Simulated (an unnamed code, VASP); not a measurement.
## CaSe: VASP beside the unnamed code

The input INCAR:

```
PREC = Accurate
ENCUT = 520
EDIFF = 1E-6
ISMEAR = 0
SIGMA = 0.02
LREAL = F
LASPH = T
NELM = 100
ALGO = Normal
ISIF = 2
LWAVE = F
LCHARG = F
GGA = PS
NBANDS = 15
```

Contents of KPOINTS:

```
Automatic mesh
0
Gamma
  6 6 6
```

File POSCAR:

```
CaSe
1.0
   -0.0265980000      3.4802790000      3.2858100000
    3.3628980000     -0.0117810000      3.2709930000
    3.3974820000      3.5000460000     -0.0463650000
Ca Se
1 1
Direct
   -0.0481151515     -0.0127000000      0.0569909091
    0.7981151515      0.7627000000      0.6930090909
```

Input for the unnamed code:

```yaml
crystal:
  lattice:
    - [-0.026598, 3.480279, 3.28581]
    - [3.362898, -0.011781, 3.270993]
    - [3.397482, 3.500046, -0.046365]
  atoms:
    - { symbol: Ca, position: [-0.0481151515, -0.0127, 0.0569909091] }
    - { symbol: Se, position: [0.7981151515, 0.7627, 0.6930090909] }
basis:
  ecutwfc: 420
kpoints:
  mp_grid: { grid: [6, 6, 6] }
hamiltonian:
  xc: pbesol
scf:
  occupations: { method: gaussian, width: 0.02 }
output:
  forces: true
  stress: true
  eigenvalues: true
```

Change from the starting cell: all atoms moved at random, cell strained at random.

Alike in both runs: task single point; functional PBEsol; k mesh 6 × 6 × 6; occupations gaussian, width 0.02 eV; no spin polarisation.

|  | VASP | unnamed code |
| --- | --- | --- |
| version | VASP 6.6.1 | unnamed code |
| potentials or method | VASP PAW PBE potentials, release 64 (Ca_sv, Se), cutoff 520 eV | scalar-relativistic, plane waves, PAW |
| valence electrons in the cell | 16 | 26 |

The unnamed code gave:

```
gap on the k mesh at the Fermi level (eV)                     : 2.30
least direct gap on the mesh (eV)                             : 2.39
pressure (GPa)                                                : -1.4
traceless stress, the component that is largest in VASP (GPa) : 3.15
rms of the force components (eV/Å)                            : 1.166
```

Question: Which values does VASP return?

Answer: gap on the k mesh at the Fermi level (eV): 2.30; least direct gap on the mesh (eV): 2.39; pressure (GPa): -1.3; traceless stress, the component that is largest in VASP (GPa): 3.23; rms of the force components (eV/Å): 1.182.

VASP's potentials were made for PBE, not for PBEsol. Atom by atom the forces differ by 0.016 eV/Å (rms over components). VASP's potentials hold 16 valence electrons a cell and the unnamed code's 26, so a difference there can come from the potentials and not from the codes.

How long it took:

- unnamed code: 24 s of wall time on 1 thread (processor not recorded), started by `dft run input.yaml --threads 1 --pin off --max-ram 1331MiB --backend cpu --events-out ev --progress --plain --runs-dir out`.

Each run was timed once on a shared host, so it is rough. A run may also have computed things that aren't shown. The unnamed code was a development build. These times show the scale of the cost.
